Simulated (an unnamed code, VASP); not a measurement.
Bi2S in VASP and in the unnamed code

The input INCAR:

```
SYSTEM = Bi2S
PREC     = Accurate       ! precision mode
ENCUT    = 600            ! plane-wave cutoff, eV
EDIFF    = 1E-7           ! SCF threshold, eV
ISMEAR   = 0              ! smearing method
SIGMA    = 0.1            ! smearing width, eV
LREAL    = .FALSE.        ! projectors in reciprocal space
LASPH    = .TRUE.         ! aspherical terms in the spheres
NELM     = 80             ! most SCF steps
ALGO     = Normal         ! electronic algorithm
ISIF     = 3              ! what is computed and relaxed
LWAVE    = .FALSE.        ! write WAVECAR
LCHARG   = .FALSE.        ! write CHGCAR
GGA      = PE             ! functional
IBRION   = 2              ! ionic algorithm
NSW      = 90             ! ionic steps
EDIFFG   = -0.04          ! ionic threshold
```

The input KPOINTS:

```
Automatic mesh
0
G
  6 6 2
  0 0 0
```

The input POSCAR:

```
Bi2S
1.0
    5.2181311400      0.0000000000      0.0000000000
   -2.6090655700      4.5190341300      0.0000000000
    0.0000000000      0.0000000000      7.6003170500
Bi S
4 2
Direct
    0.3333333300      0.6666666700      0.8335775300
    0.3333333300      0.6666666700      0.1664224700
    0.6666666700      0.3333333300      0.1664224700
    0.6666666700      0.3333333300      0.8335775300
    0.3333333300      0.6666666700      0.5000000000
    0.6666666700      0.3333333300      0.5000000000
```

Input for the unnamed code:

```yaml
crystal:
  lattice:
    - [5.21813114, 0.0, 0.0]
    - [-2.60906557, 4.51903413, 0.0]
    - [0.0, 0.0, 7.60031705]
  atoms:
    - { symbol: Bi, position: [0.33333333, 0.66666667, 0.83357753] }
    - { symbol: Bi, position: [0.33333333, 0.66666667, 0.16642247] }
    - { symbol: Bi, position: [0.66666667, 0.33333333, 0.16642247] }
    - { symbol: Bi, position: [0.66666667, 0.33333333, 0.83357753] }
    - { symbol: S, position: [0.33333333, 0.66666667, 0.5] }
    - { symbol: S, position: [0.66666667, 0.33333333, 0.5] }
basis:
  ecutwfc: 420
kpoints:
  mp_grid: { grid: [6, 6, 2] }
hamiltonian:
  xc: pbe
scf:
  occupations: { method: gaussian, width: 0.1 }
  lower_state_search: "off"
output:
  forces: true
  stress: true
  eigenvalues: true
relax:
  adjacent_minimum: "off"
  f_tol: 0.04
  max_steps: 70
  cell: { stress_tol: 0.4 }
```

Alike in both runs: task relaxation of cell and atoms; functional PBE; k mesh 6 × 6 × 2; occupations gaussian, width 0.1 eV; no spin polarisation.

|  | VASP | unnamed code |
| --- | --- | --- |
| version | VASP 6.6.1 | unnamed code |
| potentials or method | VASP PAW PBE potentials, release 64 (Bi_d, S), cutoff 600 eV | scalar-relativistic, plane waves, PAW |
| valence electrons in the cell | 72 | 72 |

The unnamed code gave:

```
gap on the k mesh at the Fermi level, each at its own relaxed structure (eV) : none
relaxed volume (Å³/atom)                                                     : 37.82
relaxed cell length with the largest relative difference (Å)                 : 8.695
```

Question: Which values does VASP return?

Answer: gap on the k mesh at the Fermi level, each at its own relaxed structure (eV): none; relaxed volume (Å³/atom): 37.83; relaxed cell length with the largest relative difference (Å): 8.710.

A gap of «none» marks a metal or a gap that the smearing closes.

The k mesh is coarse, so the values compare programs but aren't converged. Neither program's run includes spin-orbit coupling. Noted on VASP's run: the volume moved by over 15 %.

How long it took:

- unnamed code: 70 s of wall time on 1 thread of an Arm Neoverse V1, started by `dft run input.yaml --threads 1 --pin off --max-ram 2560MiB --backend cpu --events-out ev --progress --plain --runs-dir out`.

Each run was timed once on a host shared with other jobs, which can slow it. The unnamed code's time covers its whole relaxation, of 8 steps. The unnamed code was a development build. These times show the scale of the cost.
